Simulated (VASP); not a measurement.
A run of VASP 6.6.1:

INCAR

```
SYSTEM = AlNi
PREC = Accurate
ENCUT = 520
EDIFF = 1E-6
ISMEAR = 0
SIGMA = 0.05
LREAL = .False.
LASPH = .True.
NELM = 60
ALGO = Normal
ISIF = 2
LWAVE = .False.
LCHARG = .False.
GGA = PE
NBANDS = 51
```

File KPOINTS:

```
regular mesh
0
Gamma
  1 1 13
  0 0 0
```

File POSCAR:

```
AlNi
1.0
   15.1000000000      0.0000000000      0.0000000000
    0.0000000000     13.6000000000      0.0000000000
    0.0000000000      0.0000000000      4.0914379709
Al Ni
6 6
Direct
    0.2967828822      0.5531816826      0.0000000000
    0.5677390393      0.5531816826      0.0000000000
    0.5677390393      0.3404549522      0.0000000000
    0.4322609607      0.5531816826      0.5000000000
    0.4322609607      0.3404549522      0.5000000000
    0.7032171178      0.5531816826      0.5000000000
    0.4322609607      0.6595450478      0.0000000000
    0.4322609607      0.4468183174      0.0000000000
    0.2967828822      0.4468183174      0.5000000000
    0.7032171178      0.4468183174      0.0000000000
    0.5677390393      0.6595450478      0.5000000000
    0.5677390393      0.4468183174      0.5000000000
```

Potentials or basis: VASP PAW PBE potentials, release 64 (Al, Ni).

Launch:

```console
$ cat potpaw_PBE.64/Al/POTCAR potpaw_PBE.64/Ni/POTCAR > POTCAR
$ mpirun -np 1 vasp_std > vasp.out
```

Hardware: 1 thread of Intel(R) Xeon(R) 6975P-C (Granite Rapids), with other jobs on the host.

Task: How long does it take, and how much memory?

Result: It took 8.6 min on 1 thread of Intel(R) Xeon(R) 6975P-C (Granite Rapids), on a shared host, peak memory 0.82 GiB. Counts: scf iterations 27, k points 7.
